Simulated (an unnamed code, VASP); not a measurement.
One calculation of CaSe, two programs

```xyz
4
Lattice="5.0057 0.0000 0.0000 -2.5028 4.3350 0.0000 0.0000 0.0000 5.8755" Properties=species:S:1:pos:R:3 pbc="T T T"
Ca    0.0000    2.8900    1.4689
Ca    2.5028    1.4450    4.4067
Se    2.5028    1.4450    1.4689
Se    0.0000    2.8900    4.4067
```

Alike in both runs: task single point; functional r2SCAN; k mesh 6 × 6 × 4; no spin polarisation.

|  | VASP | unnamed code |
| --- | --- | --- |
| version | VASP 6.6.1 | unnamed code |
| potentials or method | VASP PAW PBE potentials, release 64 (Ca_sv, Se) | plane waves, PAW |
| plane-wave cutoff (eV) | 520 | 500 |
| occupations | gaussian, width 0.01 eV | fixed |
| valence electrons in the cell | 32 | 52 |

|  | VASP | unnamed code | unnamed code less VASP |
| --- | --- | --- | --- |
| gap on the k mesh at the Fermi level (eV) | 2.89 | 2.89 | +0.002 |
| pressure (GPa) | 0.2 | 0.0 | -0.20 |

VASP's potentials were made for PBE, not for r2SCAN. VASP's potentials hold 32 valence electrons a cell and the unnamed code's 52, so a difference there can come from the potentials and not from the codes.

Cost of the runs:

|  | VASP | unnamed code |
| --- | --- | --- |
| wall time | not given | 7 s |
| run on | 1 core | 2 threads |
| processor | AMD EPYC 7R13 (Zen 3) | Arm Neoverse V1 |
| launch command | `mpirun -np 1 vasp_std > vasp.out` | `dft run input.yaml --threads 2 --pin off --max-ram 2764MiB --backend cpu --events-out ev --progress --plain --runs-dir out` |

Each run was timed once on a shared host, so it is rough. A run may also have computed things that aren't shown. The unnamed code was a development build.
